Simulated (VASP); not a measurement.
Input of a VASP 6.6.1 run:

The input INCAR:

```
SYSTEM = ZrB
PREC = Accurate
ENCUT = 500
EDIFF = 1E-6
ISMEAR = -1
SIGMA = 0.1
LREAL = .False.
LASPH = .True.
NELM = 120
ALGO = Normal
ISIF = 2
LWAVE = .False.
LCHARG = .False.
GGA = CA
NBANDS = 14
GGA_COMPAT = .False.
```

File KPOINTS:

```
regular mesh
0
Gamma
  8 8 8
  0 0 0
```

File POSCAR:

```
ZrB
1.0
    0.0000000000      2.4161615129      2.4161615129
    2.4161615129      0.0000000000      2.4161615129
    2.4161615129      2.4161615129      0.0000000000
Zr B
1 1
Direct
    0.5000000000      0.5000000000      0.5000000000
    0.0000000000      0.0000000000      0.0000000000
```

Potentials or basis: VASP PAW LDA potentials, release 64 (Zr_sv, B).

Launch:

```console
$ cat potpaw_LDA.64/Zr_sv/POTCAR potpaw_LDA.64/B/POTCAR > POTCAR
$ mpirun -np 1 vasp_std > vasp.out
```

Problem. Estimate the pressure.

Solution. 0.3 GPa.

Problem. Estimate the band gap on the k mesh.

Solution. Zero (an odd number of electrons rules out a gap without spin polarisation).

Caveat: an odd number of electrons without spin polarisation forces a metal; a magnetic or distorted state may lie lower.

Timing: the LDA single point behind this (2 atoms in its input) took 11 s (wall time) on one MPI rank of Intel Xeon (Emerald Rapids). The host was shared with other jobs, which can slow a run.
